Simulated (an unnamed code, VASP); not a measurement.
## One calculation of W, two programs

File INCAR:

```
SYSTEM = W
PREC = Accurate
ENCUT = 520
EDIFF = 1E-7
ISMEAR = 0
SIGMA = 0.15
LREAL = .FALSE.
LASPH = .TRUE.
NELM = 60
ALGO = Fast
ISIF = 2
LWAVE = .FALSE.
LCHARG = .TRUE.
GGA = CA
LELF = .TRUE.
LVHAR = .TRUE.
NBANDS = 13
```

File KPOINTS:

```
Automatic mesh
0
G
  20 20 20
  0 0 0
```

Contents of POSCAR:

```
W
1.0
    0.0000000000      1.9864787842      2.1354646930
    1.9864787842      0.0000000000      2.1354646930
    1.9864787842      1.9864787842      0.0000000000
W
1
Direct
    0.0000000000      0.0000000000      0.0000000000
```

Input for the unnamed code:

```yaml
crystal:
  lattice:
    - [0.0, 1.9864787842, 2.135464693]
    - [1.9864787842, 0.0, 2.135464693]
    - [1.9864787842, 1.9864787842, 0.0]
  atoms:
    - { symbol: W, position: [0.0, 0.0, 0.0] }
basis:
  ecutwfc: 420
kpoints:
  mp_grid: { grid: [20, 20, 20] }
hamiltonian:
  xc: lda
  pseudopotentials: { kind: paw, paw: { folder: soft_1 } }
scf:
  occupations: { method: gaussian, width: 0.15 }
output:
  forces: true
  stress: true
  eigenvalues: true
```

Change from the starting cell: engineering shear strain xz +0.0000, normal strain along z +0.0750.

Alike in both runs: task single point; functional LDA; k mesh 20 × 20 × 20; occupations gaussian, width 0.15 eV; no spin polarisation.

|  | VASP | unnamed code |
| --- | --- | --- |
| version | VASP 6.6.1 | unnamed code |
| potentials or method | VASP PAW LDA potentials, release 64 (W_sv) | scalar-relativistic, plane waves, PAW |
| plane-wave cutoff (eV) | 520 | 420 |
| valence electrons in the cell | 14 | 14 |

The unnamed code gave:

- gap on the k mesh at the Fermi level (eV): none
- pressure (GPa): -19.6
- traceless stress, the component that is largest in VASP (GPa): 7.76

Q: Which values does VASP return?

A: gap on the k mesh at the Fermi level (eV): none; pressure (GPa): -18.3; traceless stress, the component that is largest in VASP (GPa): 7.71.

The unnamed code warns that its potentials were made for another functional, while VASP's fit it. LDA's correlation is that of Perdew and Zunger in VASP and of Perdew and Wang (1992) in the unnamed code. A gap of «none» marks a metal or a gap that the smearing closes.

Spin-orbit coupling is off throughout.

Cost of the runs:

- unnamed code: 2.2 s of wall time on 1 thread of an AMD EPYC 9R45 (Zen 5), started by `dft run input.yaml --threads 1 --pin off --max-ram 2048MiB --backend cpu --events-out ev --progress --plain --runs-dir out`.

Each time is that of a single run on a host shared with other jobs, which can slow it. A run may also have computed things that aren't shown. The unnamed code was a development build. These times show the scale of the cost.
